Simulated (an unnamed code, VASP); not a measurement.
**SiB2: VASP beside the unnamed code**

File INCAR:

```
PREC     = Accurate       # precision mode
ENCUT    = 500            # plane-wave cutoff, eV
EDIFF    = 1E-7           # SCF threshold, eV
ISMEAR   = 0              # smearing method
SIGMA    = 0.1            # smearing width, eV
LREAL    = F              # projectors in reciprocal space
LASPH    = T              # aspherical terms in the spheres
NELM     = 120            # most SCF steps
ALGO     = Normal         # electronic algorithm
ISIF     = 3              # what is computed and relaxed
LWAVE    = F              # write WAVECAR
LCHARG   = F              # write CHGCAR
GGA      = PE             # functional
IBRION   = 2              # ionic algorithm
NSW      = 90             # ionic steps
EDIFFG   = -0.04          # ionic threshold
GGA_COMPAT= F            
NELMIN   = 4
```

File KPOINTS:

```
regular mesh
0
Gamma
  4 4 4
```

Contents of POSCAR:

```
SiB2
1.0
    4.1388060500      0.0000000000      0.0000000000
    0.0000000000      4.1388060500      0.0000000000
    0.0000000000      0.0000000000      4.1265827000
Si B
2 4
Direct
    0.5000000000      0.5000000000      0.0000000000
    0.0000000000      0.0000000000      0.5000000000
    0.1548886100      0.3451113900      0.2500000000
    0.8451113900      0.6548886100      0.2500000000
    0.3451113900      0.8451113900      0.7500000000
    0.6548886100      0.1548886100      0.7500000000
```

Input for the unnamed code:

```yaml
crystal:
  lattice:
    - [4.13880605, 0.0, 0.0]
    - [0.0, 4.13880605, 0.0]
    - [0.0, 0.0, 4.1265827]
  atoms:
    - { symbol: Si, position: [0.5, 0.5, 0.0] }
    - { symbol: Si, position: [0.0, 0.0, 0.5] }
    - { symbol: B, position: [0.15488861, 0.34511139, 0.25] }
    - { symbol: B, position: [0.84511139, 0.65488861, 0.25] }
    - { symbol: B, position: [0.34511139, 0.84511139, 0.75] }
    - { symbol: B, position: [0.65488861, 0.15488861, 0.75] }
basis:
  ecutwfc: 420
kpoints:
  mp_grid: { grid: [4, 4, 4] }
hamiltonian:
  xc: pbe
scf:
  occupations: { method: gaussian, width: 0.1 }
  lower_state_search: "off"
output:
  forces: true
  stress: true
  eigenvalues: true
relax:
  adjacent_minimum: "off"
  f_tol: 0.04
  max_steps: 70
  cell: { stress_tol: 0.4 }
```

Alike in both runs: task relaxation of cell and atoms; functional PBE; k mesh 4 × 4 × 4; occupations gaussian, width 0.1 eV; no spin polarisation.

```csv
,VASP,unnamed code
version,VASP 6.6.1,unnamed code
potentials or method,"VASP PAW PBE potentials, release 64 (Si, B), cutoff 500 eV","scalar-relativistic, plane waves, PAW"
valence electrons in the cell,20,20
```

```csv
,VASP,unnamed code,unnamed code less VASP
"gap on the k mesh at the Fermi level, each at its own relaxed structure (eV)",none,none,-
relaxed volume (Å³/atom),13.93,13.99,+0.061
relaxed cell length with the largest relative difference (Å),4.060,4.074,+0.0137
```

A gap of «none» marks a metal or a gap that the smearing closes.

The k mesh is coarse, so the values compare programs but aren't converged. Noted on VASP's run: the volume moved by over 15 %.

How long it took:

|  | VASP | unnamed code |
| --- | --- | --- |
| wall time | not given | 26 s |
| run on | 1 core | 1 thread |
| processor | Intel Xeon 6975P-C (Granite Rapids) | Arm Neoverse V1 |
| launch command | `mpirun -np 1 vasp_std > vasp.out` | `dft run input.yaml --threads 1 --pin off --max-ram 2560MiB --backend cpu --events-out ev --progress --plain --runs-dir out` |

Each time is that of a single run on a shared host, so it is rough. The unnamed code's time covers its whole relaxation, of 10 steps. The unnamed code was a development build.
